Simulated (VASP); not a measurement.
# Si4IrPd (Cmmm) in VASP: relaxation of cell and atoms with PBE

Aim: the relaxation of cell and atoms of Si4IrPd with PBE.

Program: VASP 6.6.1. These are calculated values, not measurements. Logs are shortened: lines on timing, memory, paths and dates and some standing lists are left out, and cuts for length are marked.

**1. The cell of the first run**

Symmetry: Cmmm, No. 65, orthorhombic system. Conventional cell: a = 7.347 Å, b = 7.419 Å, c = 3.487 Å, α = 90.00°, β = 90.00°, γ = 90.00°. Within 3.0 Å of Si (site symmetry m2m) lie 2 Pd at 2.26 Å and 1 Ir at 2.27 Å and 1 Si at 2.88 Å. Within 2.9 Å of Si (site symmetry 2mm) lie 1 Pd at 2.23 Å and 2 Ir at 2.27 Å and 1 Si at 2.89 Å. Within 2.9 Å of Pd (site symmetry mmm) lie 6 Si at 2.23 to 2.26 Å. Within 3.0 Å of Ir (site symmetry mmm) lie 6 Si at 2.27 Å.

The cell was generated, and may not be a known phase.

**2. Relaxation of cell and atoms, PBE**

INCAR reads:

```
PREC = Accurate ; ENCUT = 500
EDIFF = 1E-7 ; ISMEAR = 0
SIGMA = 0.2 ; LREAL = False
LASPH = True ; NELM = 120
ALGO = Normal ; ISIF = 3
LWAVE = False ; LCHARG = False
GGA = PE ; IBRION = 2
NSW = 36 ; EDIFFG = -0.08
GGA_COMPAT = False ; NELMIN = 4
```

KPOINTS reads:

```
regular mesh
0
Gamma
  3 3 5
```

POSCAR reads:

```
Si4IrPd
1.0
    3.6732878700     -3.7094609700      0.0000000000
    3.6732878700      3.7094609700      0.0000000000
    0.0000000000      0.0000000000      3.4869831700
Si Pd Ir
4 1 1
Direct
    0.1939020100      0.8060979900      0.5000000000
    0.8060979900      0.1939020100      0.5000000000
    0.3031710100      0.3031710100      0.0000000000
    0.6968289900      0.6968289900      0.0000000000
    0.0000000000      0.0000000000      0.0000000000
    0.5000000000      0.5000000000      0.5000000000
```

Potentials or basis: VASP PAW PBE potentials, release 64 (Si, Pd, Ir).

Command:

```
$ cat potpaw_PBE.64/Si/POTCAR potpaw_PBE.64/Pd/POTCAR potpaw_PBE.64/Ir/POTCAR > POTCAR
$ mpirun -np 1 vasp_std > vasp.out
```

OUTCAR:

```text
PREC = Accurate
   ENCUT = 500
   EDIFF = 1E-7
   ISMEAR = 0
   LREAL = False
   LASPH = True
   NELM = 120
   ISIF = 3
   GGA = PE
   IBRION = 2
   NSW = 36
   EDIFFG = -0.08
   NELMIN = 4

 ion  position               nearest neighbor table
   1  0.194  0.806  0.500-   5 2.26   5 2.26   6 2.27   2 2.88
   2  0.806  0.194  0.500-   5 2.26   5 2.26   6 2.27   1 2.88
   3  0.303  0.303  0.000-   5 2.23   6 2.27   6 2.27   4 2.89
   4  0.697  0.697  0.000-   5 2.23   6 2.27   6 2.27   3 2.89
   5  0.000  0.000  0.000-   3 2.23   4 2.23   1 2.26   2 2.26   1 2.26   2 2.26
   6  0.500  0.500  0.500-   3 2.27   4 2.27   3 2.27   4 2.27   1 2.27   2 2.27

  LATTYP: Found a base centered orthorhombic cell.
 ALAT       =     7.3465757400
 B/A-ratio  =     1.0098476083
 C/A-ratio  =     0.4746406072

  Lattice vectors:

 A1 = (   3.6732878700,  -3.7094609700,   0.0000000000)
 A2 = (   3.6732878700,   3.7094609700,   0.0000000000)
 A3 = (   0.0000000000,   0.0000000000,   3.4869831700)

Analysis of symmetry for initial positions (statically):
=====================================================================
 Subroutine PRICEL returns:
 Original cell was already a primitive cell.

 Routine SETGRP: Setting up the symmetry group for a
 base centered orthorhombic supercell.

 Subroutine GETGRP returns: Found  8 space group operations
 (whereof  8 operations were pure point group operations)
 out of a pool of  8 trial point group operations.

The static configuration has the point symmetry D_2h.

Analysis of symmetry for dynamics (positions and initial velocities):
=====================================================================
 Subroutine PRICEL returns:
 Original cell was already a primitive cell.

 Routine SETGRP: Setting up the symmetry group for a
 base centered orthorhombic supercell.

 Subroutine GETGRP returns: Found  8 space group operations
 (whereof  8 operations were pure point group operations)
 out of a pool of  8 trial point group operations.

The dynamic configuration has the point symmetry D_2h.

 Subroutine INISYM returns: Found  8 space group operations
 (whereof  8 operations are pure point group operations),
 and found     1 'primitive' translations

----------------------------------------------------------------------------------------

                                     Primitive cell

  volume of cell :      95.0267

  direct lattice vectors                    reciprocal lattice vectors
     3.673287870 -3.709460970  0.000000000     0.136117837 -0.134790473  0.000000000
     3.673287870  3.709460970  0.000000000     0.136117837  0.134790473  0.000000000
     0.000000000  0.000000000  3.486983170     0.000000000  0.000000000  0.286780851

  length of vectors
     5.220454431  5.220454431  3.486983170     0.191563403  0.191563403  0.286780851

  position of ions in fractional coordinates (direct lattice)
     0.193902010  0.806097990  0.500000000
     0.806097990  0.193902010  0.500000000
     0.303171010  0.303171010  0.000000000
     0.696828990  0.696828990  0.000000000
     0.000000000  0.000000000  0.000000000
     0.500000000  0.500000000  0.500000000

  ion indices of the primitive-cell ions
   primitive index   ion index
                 1           1
                 2           2
                 3           3
                 4           4
                 5           5
                 6           6

----------------------------------------------------------------------------------------

 KPOINTS: regular mesh

Automatic generation of k-mesh.
 Grid dimensions read from file:
 generate k-points for:    3    3    5

 Generating k-lattice:

  Cartesian coordinates                     Fractional coordinates (reciprocal lattice)
     0.045372612 -0.044930158  0.000000000     0.333333333  0.000000000  0.000000000
     0.045372612  0.044930158  0.000000000     0.000000000  0.333333333  0.000000000
     0.000000000  0.000000000  0.057356170     0.000000000  0.000000000  0.200000000

  Length of vectors
     0.063854468  0.063854468  0.057356170

  Shift w.r.t. Gamma in fractional coordinates (k-lattice)
     0.000000000  0.000000000  0.000000000

 Subroutine IBZKPT returns following result:
 ===========================================

 Found     12 irreducible k-points:

 Following reciprocal coordinates:
            Coordinates               Weight
  0.000000  0.000000  0.000000      1.000000
  0.333333  0.000000  0.000000      4.000000
  0.333333  0.333333  0.000000      2.000000
 -0.333333  0.333333  0.000000      2.000000
  0.000000  0.000000  0.200000      2.000000
  0.333333  0.000000  0.200000      8.000000
  0.333333  0.333333  0.200000      4.000000
 -0.333333  0.333333  0.200000      4.000000
  0.000000  0.000000  0.400000      2.000000
  0.333333  0.000000  0.400000      8.000000
  0.333333  0.333333  0.400000      4.000000
 -0.333333  0.333333  0.400000      4.000000
   k-points           NKPTS =     12   k-points in BZ     NKDIM =     12   number of bands    NBANDS=     21
   number of dos      NEDOS =    301   number of ions     NIONS =      6
   total plane-waves  NPLWV =  44800
   dimension x,y,z NGX =    40 NGY =   40 NGZ =   28
   dimension x,y,z NGXF=    80 NGYF=   80 NGZF=   56
   ions per type =               4   1   1
   NGX,Y,Z   is equivalent  to a cutoff of  12.74, 12.74, 13.35 a.u.
   NGXF,Y,Z  is equivalent  to a cutoff of  25.48, 25.48, 26.70 a.u.
 SYSTEM =  unknown system
   PREC   = accura    normal or accurate (medium, high low for compatibility)
   ISTART =      0    job   : 0-new  1-cont  2-samecut
   ICHARG =      2    charge: 1-file 2-atom 10-const
   ISPIN  =      1    spin polarized calculation?
   LNONCOLLINEAR =      F non collinear calculations
   LSORBIT =      F    spin-orbit coupling
   LASPH  =      T    aspherical Exc in radial PAW
   ENCUT  =  500.0 eV  36.75 Ry    6.06 a.u.   9.52  9.52  6.36*2*pi/ulx,y,z
   NELM   =    120;   NELMIN=  4; NELMDL= -5     # of ELM steps
   EDIFF  = 0.1E-06   stopping-criterion for ELM
   LREAL  =      F    real-space projection
   EDIFFG = -.8E-01   stopping-criterion for IOM
   NSW    =     36    number of steps for IOM
   IBRION =      2    ionic relax: 0-MD 1-quasi-New 2-CG
   NFREE  =      1    steps in history (QN), initial steepest desc. (CG)
   ISIF   =      3    stress and relaxation
   ISYM   =      2    0-nonsym 1-usesym 2-fastsym
   POTIM  = 0.5000    time-step for ionic-motion
   TEBEG  =    0.0;   TEEND  =   0.0 temperature during run
   PSTRESS=    0.0 pullay stress
   NELECT =      35.0000    total number of electrons
   NUPDOWN=      -1.0000    fix difference up-down
   EMIN   =  10.00;   EMAX   =-10.00  energy-range for DOS
   EFERMI =   0.00;   METHOD = LEGACY
   ISMEAR =     0;   SIGMA  =   0.20  broadening in eV -4-tet -1-fermi 0-gaus
   EFERMI_NEDOS =   21; number of points for ismear=-14 and -15
   IALGO  =     38    algorithm
   IMIX   =      4    mixing-type and parameters
     AMIX     =   0.40;   BMIX     =  1.00
     AMIX_MAG =   1.60;   BMIX_MAG =  1.00
  volume/ion in A,a.u.               =      15.84       106.88
  Fermi-wavevector in a.u.,A,eV,Ry     =   1.173498  2.217589 18.736546  1.377097
  Thomas-Fermi vector in A             =   2.309910
   LORBIT       =      0    0 simple, 1 ext, 2 COOP (PROOUT), +10 PAW based schemes
   GGA     = PE    functional components
   LHFCALC =     F    Hartree Fock is set to
   AEXX    =    0.0000 exact exchange contribution
   IVDW    =     0    specifies the selected vdW correction
   LEPSILON=     F    determine dielectric tensor
   LRPA    =     F    only Hartree local field effects (RPA)
 conjugate gradient relaxation of ions
 non-spin polarized calculation
 Gauss-broadening in eV      SIGMA  =   0.20
  energy-cutoff  :      500.00
  volume of cell :       95.03
 maximum number of plane-waves:      2433
 NGX is ok and might be reduce to    40
   NGX = 19   NGY = 19   NGZ = 13

--------------------------------------- Ionic step        1  -------------------------------------------

 number of electron      35.0000004 magnetization

 Free energy of the ion-electron system (eV)
  ---------------------------------------------------
  ext. energy  EPLUGINS =         0.00000000
  ---------------------------------------------------
  free energy    TOTEN  =       -34.54081387 eV

  energy without entropy =      -34.48035961  energy(sigma->0) =      -34.51058674

------------------------ aborting loop because EDIFF is reached ----------------------------------------

  FORCE on cell =-STRESS in cart. coord.  units (eV):
  Direction    XX          YY          ZZ          XY          YZ          ZX
  --------------------------------------------------------------------------------------
  -------------------------------------------------------------------------------------
  Total       18.1872497     14.9895132     22.0993601     -0.0000000      0.0000000      0.0000000
  in kB      306.6422505    252.7274953    372.6015552     -0.0000000      0.0000000      0.0000000
  external PRESSURE =     310.6571003 kB  Pullay stress =       0.0000000 kB
[... 25 lines left out ...]
  energy  without entropy=      -34.4803596083  energy(sigma->0) =      -34.51058674

--------------------------------------- Ionic step        2  -------------------------------------------

 number of electron      35.0000013 magnetization

 E-fermi :   4.4714     XC(G=0):  -9.4308

 val. band max:        4.4527438072   @ k =   0.3333   0.3333   0.2000
 cond. band min:       4.4957286940   @ k =  -0.3333   0.3333   0.2000
 fundamental gap:      0.0429848868
 Fermi energy:         4.4714492481

 k-point     1 :       0.0000    0.0000    0.0000
  band No.  band energies     occupation
      1      -5.2720      2.00000
      2      -2.6738      2.00000
      3      -2.1762      2.00000
      4      -2.1129      2.00000
      5      -0.6720      2.00000
      6       0.0267      2.00000
[... 474 lines left out ...]
  energy  without entropy=      -35.9706360071  energy(sigma->0) =      -36.00578648

--------------------------------------- Ionic step        7  -------------------------------------------

 number of electron      35.0000005 magnetization

 Free energy of the ion-electron system (eV)
  ---------------------------------------------------
  ext. energy  EPLUGINS =         0.00000000
  ---------------------------------------------------
  free energy    TOTEN  =       -36.04135798 eV

  energy without entropy =      -35.97098362  energy(sigma->0) =      -36.00617080

 E-fermi :   7.0504     XC(G=0): -10.4834

 val. band max:        7.0430836343   @ k =   0.3333   0.3333   0.2000
 cond. band min:       7.0550472792   @ k =  -0.3333   0.3333   0.2000
 fundamental gap:      0.0119636449
 Fermi energy:         7.0504236034

 k-point     1 :       0.0000    0.0000    0.0000
  band No.  band energies     occupation
      1      -4.3388      2.00000
      2      -1.3644      2.00000
      3      -0.0895      2.00000
      4       0.0076      2.00000
      5       0.6869      2.00000
      6       1.1836      2.00000
[... 310 lines left out ...]
  FREE ENERGIE OF THE ION-ELECTRON SYSTEM (eV)
  ---------------------------------------------------
  free  energy   TOTEN  =       -36.0413579827 eV

  energy  without entropy=      -35.9709836158  energy(sigma->0) =      -36.00617080

 reached required accuracy - stopping structural energy minimisation
```

It took 3.1 min on 1 thread of Intel Xeon 8481C, shared host; peak memory 0.23 GiB.

Results:

```
Free energy                           : -36.0414 eV
Relaxed volume                        : 18.74 Å³/atom
Relaxed cell                          : a = 5.504 Å, b = 5.504 Å, c = 3.713 Å, α = 90.00°, β = 90.00°, γ = 89.74°
Space group after relaxing (to 0.1 Å) : Cmmm (No. 65)
Energy gained by relaxing             : 250.1 meV/atom
Ionic steps                           : 7
Pressure after relaxing               : 0.2 GPa
Largest force after relaxing          : 0.063 eV/Å
Band gap on the k mesh                : zero (an odd number of electrons rules out a gap without spin polarisation)
```

Forces on the atoms (eV/Å):
```
Si   0.000  0.027  0.000
Si   0.000 -0.027  0.000
Si   0.063  0.000  0.000
Si  -0.063  0.000  0.000
Pd   0.000  0.000  0.000
Ir   0.000  0.000  0.000
```

The path:
| step | energy change (eV) | largest force (eV/Å) | pressure (GPa) | volume (Å³) |
| --- | --- | --- | --- | --- |
| 1 | 0.0000 | 1.0715 | 31.07 | 95.03 |
| 2 | 0.7580 | 1.1459 | -17.15 | 143.74 |
| 3 | -1.4699 | 0.7248 | -1.22 | 113.29 |
| 4 | -1.4745 | 0.6942 | -0.23 | 112.39 |
| 5 | -1.4748 | 0.6815 | 0.19 | 112.02 |
| 6 | -1.5001 | 0.1389 | 0.20 | 112.40 |
| 7 | -1.5005 | 0.0627 | 0.21 | 112.45 |

Final structure:
```
CELL_PARAMETERS angstrom
3.90056 -3.88287 0.00000
3.90056 3.88287 0.00000
0.00000 0.00000 3.71250
ATOMIC_POSITIONS crystal
Si 0.19792 0.80208 0.50000
Si 0.80208 0.19792 0.50000
Si 0.30651 0.30651 0.00000
Si 0.69349 0.69349 0.00000
Pd 0.00000 0.00000 0.00000
Ir 0.50000 0.50000 0.50000
```

Levels at points of the mesh, in eV from the Fermi level:
```tsv
k point	band 14	band 15	band 16	band 17	band 18	band 19	band 20	band 21
(0.00, 0.00, 0.00)	-3.07	-1.52	-1.50	-0.96	0.01	1.20	2.95	3.39
```

Caveat: the k points lie up to 0.38 Å⁻¹ apart in the final cell, too coarse for converged energies and pressures of a metal; the volume moved by over 15 % at a fixed basis, so the end points are rough; spin-orbit coupling is left out, which moves the levels of the heavy elements; an odd number of electrons without spin polarisation forces a metal; a magnetic or distorted state may lie lower; the relaxation stopped at a loose force limit of 0.08 eV/Å, so its end isn't a converged minimum.
